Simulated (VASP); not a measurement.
# W3N4 (P4/mmm) in VASP: a series of runs

W3N4 is run at these levels: PBEsol; tasks: single point.

All numbers are computed with VASP 6.6.1; they aren't measurements. Logs are shortened: lines on timing, memory, paths and dates and some standing lists are left out, and cuts for length are marked.

## Step 1: The cell of the first run

It takes space group P4/mmm (No. 123, tetragonal). The conventional cell has a = 4.180 Å, b = 4.180 Å, c = 3.961 Å, α = 90.00°, β = 90.00°, γ = 90.00°. Within 2.6 Å of W (site symmetry 4/mmm) lie 6 N at 1.98 to 2.09 Å. W (site symmetry mmm) has 6 N at 1.98 to 2.09 Å within 2.6 Å. Within 2.6 Å of N (site symmetry 4/mmm) lie 6 W at 1.98 to 2.09 Å. Within 2.6 Å of N (site symmetry mmm) lie 4 W at 1.98 to 2.09 Å. Within 3.0 Å of N (site symmetry 4/mmm) lie 4 W at 2.09 Å and 12 N at 2.88 to 2.96 Å.

## Step 2: Single point, PBEsol (engineering shear strain xz +0.0000, normal strain along z -0.0525)

INCAR reads:

```
SYSTEM = W3N4
  PREC = Accurate
  ENCUT = 600
  EDIFF = 1E-6
  ISMEAR = 0
  SIGMA = 0.15
  LREAL = .False.
  LASPH = .True.
  NELM = 120
  ALGO = Normal
  ISIF = 2
  LWAVE = .False.
  LCHARG = .False.
  GGA = PS
  NBANDS = 40
  GGA_COMPAT = .False.
```

KPOINTS reads:

```
Automatic mesh
0
Gamma
  10 10 10
  0 0 0
```

POSCAR reads:

```
W3N4
1.0
    4.1802152799      0.0000000000      0.0000000000
    0.0000000000      4.1802152799      0.0000000000
    0.0000000000      0.0000000000      3.9607539777
W N
3 4
Direct
    0.5000000000      0.5000000000      0.0000000000
    0.0000000000      0.5000000000      0.5000000000
    0.5000000000      0.0000000000      0.5000000000
    0.5000000000      0.5000000000      0.5000000000
    0.5000000000      0.0000000000      0.0000000000
    0.0000000000      0.5000000000      0.0000000000
    0.0000000000      0.0000000000      0.5000000000
```

Potentials or basis: VASP PAW PBE potentials, release 64 (W_sv, N).

Launch:

```console
> cat potpaw_PBE.64/W_sv/POTCAR potpaw_PBE.64/N/POTCAR > POTCAR
> mpirun -np 1 vasp_std > vasp.out
```

OUTCAR:

```text
SYSTEM = W3N4
   PREC = Accurate
   ENCUT = 600
   EDIFF = 1E-6
   ISMEAR = 0
   LREAL = .False.
   LASPH = .True.
   NELM = 120
   ISIF = 2
   GGA = PS

 ion  position               nearest neighbor table
   1  0.500  0.500  0.000-   4 1.98   4 1.98   6 2.09   5 2.09   5 2.09   6 2.09   3 2.88   3 2.88
                             3 2.88   2 2.88   3 2.88   2 2.88   2 2.88   2 2.88
   2  0.000  0.500  0.500-   6 1.98   6 1.98   7 2.09   4 2.09   7 2.09   4 2.09   1 2.88   1 2.88
                             1 2.88   1 2.88   3 2.96   3 2.96   3 2.96   3 2.96
   3  0.500  0.000  0.500-   5 1.98   5 1.98   7 2.09   4 2.09   4 2.09   7 2.09   1 2.88   1 2.88
                             1 2.88   1 2.88   2 2.96   2 2.96   2 2.96   2 2.96
   4  0.500  0.500  0.500-   1 1.98   1 1.98   3 2.09   2 2.09   3 2.09   2 2.09
   5  0.500  0.000  0.000-   3 1.98   3 1.98   1 2.09   1 2.09
   6  0.000  0.500  0.000-   2 1.98   2 1.98   1 2.09   1 2.09
   7  0.000  0.000  0.500-   2 2.09   3 2.09   2 2.09   3 2.09

  LATTYP: Found a simple tetragonal cell.
 ALAT       =     4.1802152799
 C/A-ratio  =     0.9475000000

  Lattice vectors:

 A1 = (   4.1802152799,   0.0000000000,   0.0000000000)
 A2 = (   0.0000000000,   4.1802152799,   0.0000000000)
 A3 = (   0.0000000000,   0.0000000000,   3.9607539777)

Analysis of symmetry for initial positions (statically):
=====================================================================
 Subroutine PRICEL returns:
 Original cell was already a primitive cell.

 Routine SETGRP: Setting up the symmetry group for a
 simple tetragonal supercell.

 Subroutine GETGRP returns: Found 16 space group operations
 (whereof 16 operations were pure point group operations)
 out of a pool of 16 trial point group operations.

The static configuration has the point symmetry D_4h.

Analysis of symmetry for dynamics (positions and initial velocities):
=====================================================================
 Subroutine PRICEL returns:
 Original cell was already a primitive cell.

 Routine SETGRP: Setting up the symmetry group for a
 simple tetragonal supercell.

 Subroutine GETGRP returns: Found 16 space group operations
 (whereof 16 operations were pure point group operations)
 out of a pool of 16 trial point group operations.

The dynamic configuration has the point symmetry D_4h.

 Subroutine INISYM returns: Found 16 space group operations
 (whereof 16 operations are pure point group operations),
 and found     1 'primitive' translations

[... 110 lines left out ...]
   ISIF   =      2    stress and relaxation
   ISYM   =      2    0-nonsym 1-usesym 2-fastsym
   POTIM  = 0.5000    time-step for ionic-motion
   TEBEG  =    0.0;   TEEND  =   0.0 temperature during run
   PSTRESS=    0.0 pullay stress
   NELECT =      62.0000    total number of electrons
   NUPDOWN=      -1.0000    fix difference up-down
   EMIN   =  10.00;   EMAX   =-10.00  energy-range for DOS
   EFERMI =   0.00;   METHOD = LEGACY
   ISMEAR =     0;   SIGMA  =   0.15  broadening in eV -4-tet -1-fermi 0-gaus
   EFERMI_NEDOS =   21; number of points for ismear=-14 and -15
   IALGO  =     38    algorithm
   IMIX   =      4    mixing-type and parameters
     AMIX     =   0.40;   BMIX     =  1.00
     AMIX_MAG =   1.60;   BMIX_MAG =  1.00
  volume/ion in A,a.u.               =       9.89        66.72
  Fermi-wavevector in a.u.,A,eV,Ry     =   1.578145  2.982262 33.885892  2.490543
  Thomas-Fermi vector in A             =   2.678720
   LORBIT       =      0    0 simple, 1 ext, 2 COOP (PROOUT), +10 PAW based schemes
   GGA     = PS    functional components
   LHFCALC =     F    Hartree Fock is set to
   AEXX    =    0.0000 exact exchange contribution
   IVDW    =     0    specifies the selected vdW correction
   LEPSILON=     F    determine dielectric tensor
   LRPA    =     F    only Hartree local field effects (RPA)
 non-spin polarized calculation
 Gauss-broadening in eV      SIGMA  =   0.15
  energy-cutoff  :      600.00
  volume of cell :       69.21
 maximum number of plane-waves:      2339
 NGX is ok and might be reduce to    36

 number of electron      62.0000008 magnetization

 Free energy of the ion-electron system (eV)
  ---------------------------------------------------
  ext. energy  EPLUGINS =         0.00000000
  ---------------------------------------------------
  free energy    TOTEN  =       -76.65409416 eV

  energy without entropy =      -76.61909072  energy(sigma->0) =      -76.63659244

 E-fermi :  11.5605     XC(G=0): -13.6321

 val. band max:       11.5604596454   @ k =   0.4000   0.3000   0.4000
 cond. band min:      11.5638122654   @ k =   0.5000   0.0000   0.0000
 fundamental gap:      0.0033526200
 Fermi energy:        11.5604894452

 k-point     1 :       0.0000    0.0000    0.0000
  band No.  band energies     occupation
      1     -64.0591      2.00000
      2     -63.9567      2.00000
      3     -63.9477      2.00000
      4     -28.8973      2.00000
      5     -28.8196      2.00000
      6     -28.8196      2.00000
[... 1021 lines left out ...]
     39      14.5378      0.00000
     40      14.7970      0.00000

 [... further k-points ...]

------------------------ aborting loop because EDIFF is reached ----------------------------------------

  FORCE on cell =-STRESS in cart. coord.  units (eV):
  Direction    XX          YY          ZZ          XY          YZ          ZX
  --------------------------------------------------------------------------------------
  -------------------------------------------------------------------------------------
  Total        4.3703038      4.3703038     26.6400809      0.0000000      0.0000000      0.0000000
  in kB      101.1689032    101.1689032    616.6957539      0.0000000      0.0000000      0.0000000
  external PRESSURE =     273.0111867 kB  Pullay stress =       0.0000000 kB

 VOLUME and BASIS-vectors are now :
 -----------------------------------------------------------------------------
  energy-cutoff  :      600.00
  volume of cell :       69.21
      direct lattice vectors                 reciprocal lattice vectors
     4.180215280  0.000000000  0.000000000     0.239222129  0.000000000  0.000000000
     0.000000000  4.180215280  0.000000000     0.000000000  0.239222129  0.000000000
     0.000000000  0.000000000  3.960753978     0.000000000  0.000000000  0.252477181

 POSITION                                       TOTAL-FORCE (eV/Angst)
 -----------------------------------------------------------------------------------
      2.09011      2.09011      0.00000         0.000000      0.000000      0.000000
      0.00000      2.09011      1.98038         0.000000      0.000000      0.000000
      2.09011      0.00000      1.98038         0.000000      0.000000      0.000000
      2.09011      2.09011      1.98038         0.000000      0.000000      0.000000
      2.09011      0.00000      0.00000         0.000000      0.000000      0.000000
      0.00000      2.09011      0.00000         0.000000      0.000000      0.000000
      0.00000      0.00000      1.98038         0.000000      0.000000      0.000000
 -----------------------------------------------------------------------------------
    total drift:                                0.000000      0.000000      0.000000

  FREE ENERGIE OF THE ION-ELECTRON SYSTEM (eV)
  ---------------------------------------------------
  free  energy   TOTEN  =       -76.6540941586 eV

  energy  without entropy=      -76.6190907198  energy(sigma->0) =      -76.63659244
```

stdout:

```text
POSCAR found type information on POSCAR W N
 POSCAR found :  2 types and       7 ions
 scaLAPACK will be used
 -----------------------------------------------------------------------------
|                                                                             |
|                                                                             |
|     You enforced a specific xc type in the INCAR file but a different       |
|     I HOPE YOU KNOW WHAT YOU ARE DOING!                                     |
|                                                                             |
 -----------------------------------------------------------------------------

 LDA part: xc-table for (Slater+PW92), standard interpolation
 POSCAR, INCAR and KPOINTS ok, starting setup
 FFT: planning ... GRIDC
 FFT: planning ... GRID_SOFT
 FFT: planning ... GRID
 WAVECAR not read
 entering main loop
```

It took 5.2 min on 1 thread of Oxide Virtual Turin-like, shared host; peak memory 0.39 GiB.

Results:

```yaml
Free_energy: -76.6541 eV
Pressure: 27.3 GPa
Band_gap_on_the_k_mesh: zero (bands 31 and 32 overlap by 3.17 eV)
```

Stress tensor (GPa, compression positive):
```
10.12  0.00  0.00
 0.00 10.12  0.00
 0.00  0.00 61.67
```

Caveat: the cell differs from its parent crystal (engineering shear strain xz +0.0000, normal strain along z -0.0525); the stress differs along the axes, from 10 to 62 GPa; the PAW data sets were made with another functional, which shifts forces and pressure a little; spin-orbit coupling is left out, which moves the levels of the heavy elements.

## Step 3: Single point, PBEsol (engineering shear strain xz +0.0000, normal strain along z -0.0350)

INCAR reads:

```
SYSTEM = W3N4
PREC = Accurate
ENCUT = 600
EDIFF = 1E-6
ISMEAR = 0
SIGMA = 0.15
LREAL = .FALSE.
LASPH = .TRUE.
NELM = 120
ALGO = Normal
ISIF = 2
LWAVE = .FALSE.
LCHARG = .FALSE.
GGA = PS
NBANDS = 40
GGA_COMPAT = .FALSE.
```

KPOINTS reads:

```
Automatic mesh
0
G
  10 10 10
  0 0 0
```

POSCAR: that of step 2 with these lines changed.

```diff
@@ -4,3 +4,3 @@
     0.0000000000      4.1802152799      0.0000000000
-    0.0000000000      0.0000000000      3.9607539777
+    0.0000000000      0.0000000000      4.0339077451
 W N
```

Potentials or basis: VASP PAW PBE potentials, release 64 (W_sv, N).

Launch:

```console
> cat potpaw_PBE.64/W_sv/POTCAR potpaw_PBE.64/N/POTCAR > POTCAR
> mpirun -np 1 vasp_std > vasp.out
```

Run time: 5.1 min. Hardware: 1 thread of Oxide Virtual Turin-like, shared host; peak memory 0.4 GiB.

It converged, with:

```yaml
Free_energy: -77.0488 eV
Pressure: 17.1 GPa
Band_gap_on_the_k_mesh: zero (bands 31 and 32 overlap by 2.95 eV)
```

Stress tensor (GPa, compression positive):
```
 6.96  0.00  0.00
 0.00  6.96  0.00
 0.00  0.00 37.30
```

Levels at points of the mesh, in eV from the Fermi level:
```tsv
k point	band 28	band 29	band 30	band 31	band 32	band 33	band 34	band 35
(0.00, 0.00, 0.00)	-3.33	-2.19	-2.19	-1.99	-0.87	-0.87	-0.76	-0.48
(0.50, 0.00, 0.00)	-3.56	-3.51	-1.70	-0.15	-0.07	-0.02	0.07	0.11
(0.50, 0.50, 0.00)	-1.70	-0.66	0.20	0.32	0.36	0.36	1.32	1.32
(0.00, 0.00, 0.50)	-3.57	-3.34	-1.84	-0.06	0.38	0.38	0.69	0.69
(0.50, 0.00, 0.50)	-1.39	-0.47	0.41	0.56	0.61	0.97	1.47	1.53
(0.50, 0.50, 0.50)	-2.53	1.20	1.20	1.49	1.86	1.86	1.99	2.58
```

Caveat: the cell differs from its parent crystal (engineering shear strain xz +0.0000, normal strain along z -0.0350); the stress differs along the axes, from 7 to 37 GPa; the PAW data sets were made with another functional, which shifts forces and pressure a little; spin-orbit coupling is left out, which moves the levels of the heavy elements.

## Step 4: Single point, PBEsol (engineering shear strain xz +0.0000, normal strain along z -0.0175)

INCAR reads:

```
ALGO = Normal
EDIFF = 1E-6
ENCUT = 600
GGA = PS
GGA_COMPAT = False
ISIF = 2
ISMEAR = 0
LASPH = True
LCHARG = False
LREAL = False
LWAVE = False
NBANDS = 40
NELM = 120
PREC = Accurate
SIGMA = 0.15
```

KPOINTS reads:

```
k-points
0
Gamma
  10 10 10
```

POSCAR: that of step 3 with these lines changed.

```diff
@@ -4,3 +4,3 @@
     0.0000000000      4.1802152799      0.0000000000
-    0.0000000000      0.0000000000      4.0339077451
+    0.0000000000      0.0000000000      4.1070615125
 W N
```

Launch:

```console
> cat potpaw_PBE.64/W_sv/POTCAR potpaw_PBE.64/N/POTCAR > POTCAR
> mpirun -np 1 vasp_std > vasp.out
```

Wall time 6.1 min (1 thread of Oxide Virtual Turin-like, shared host); peak memory 0.41 GiB.

Results (log left out):

| Property | Result |
| --- | --- |
| Free energy | -77.2646 eV |
| Pressure | 8.4 GPa |
| Band gap on the k mesh | zero (bands 31 and 32 overlap by 2.74 eV) |

Stress tensor (GPa, compression positive):
```
 4.16  0.00  0.00
 0.00  4.16  0.00
 0.00  0.00 17.00
```

Levels at points of the mesh, in eV from the Fermi level:
```
           k point  band 27  band 28  band 29  band 30  band 31  band 32  band 33  band 34  band 35  band 36
(0.00, 0.00, 0.00)    -3.44    -3.39    -2.14    -2.14    -2.04    -0.86    -0.86    -0.82    -0.40    -0.23
(0.50, 0.00, 0.00)    -3.69    -3.57    -3.46    -1.69    -0.08    -0.04    -0.01     0.14     0.17     2.06
(0.50, 0.50, 0.00)    -5.56    -1.58    -0.60     0.28     0.33     0.44     0.44     1.31     1.31     2.26
(0.00, 0.00, 0.50)    -3.58    -3.58    -3.34    -1.77    -0.05     0.16     0.16     0.45     0.45     2.28
(0.50, 0.00, 0.50)    -5.57    -1.42    -0.50     0.38     0.47     0.55     0.75     1.36     1.40     2.26
(0.50, 0.50, 0.50)    -3.04    -2.67     1.17     1.17     1.30     1.76     1.76     1.83     2.62     2.88
```

Caveat: the cell differs from its parent crystal (engineering shear strain xz +0.0000, normal strain along z -0.0175); the stress differs along the axes, from 4 to 17 GPa; the PAW data sets were made with another functional, which shifts forces and pressure a little; spin-orbit coupling is left out, which moves the levels of the heavy elements.

## Step 5: Overview

```tsv
cell	gap on the mesh (eV)	pressure (GPa)
a = 4.180, b = 4.180, c = 3.961 Å, 7 atoms	none	27.3
a = 4.180, b = 4.180, c = 4.034 Å, 7 atoms	none	17.1
a = 4.180, b = 4.180, c = 4.107 Å, 7 atoms	none	8.4
```

Alike in all rows: task single point; level PBEsol; potentials or basis VASP PAW PBE potentials, release 64 (W_sv, N); no spin polarisation; k mesh 10 × 10 × 10; cutoff (eV) 600; smearing gaussian 0.15 eV.

Caveats: the PAW data sets were made with another functional, which shifts forces and pressure a little; spin-orbit coupling is left out, which moves the levels of the heavy elements; the stress differs along the axes, from 10 to 62 GPa (at least some runs); the stress differs along the axes, from 7 to 37 GPa (at least some runs); the stress differs along the axes, from 4 to 17 GPa (at least some runs).

Total energies depend on the potentials used, so only differences within one code and one set of settings carry meaning.

The gap in the log of VASP goes by the Fermi energy; the results here count the filled bands.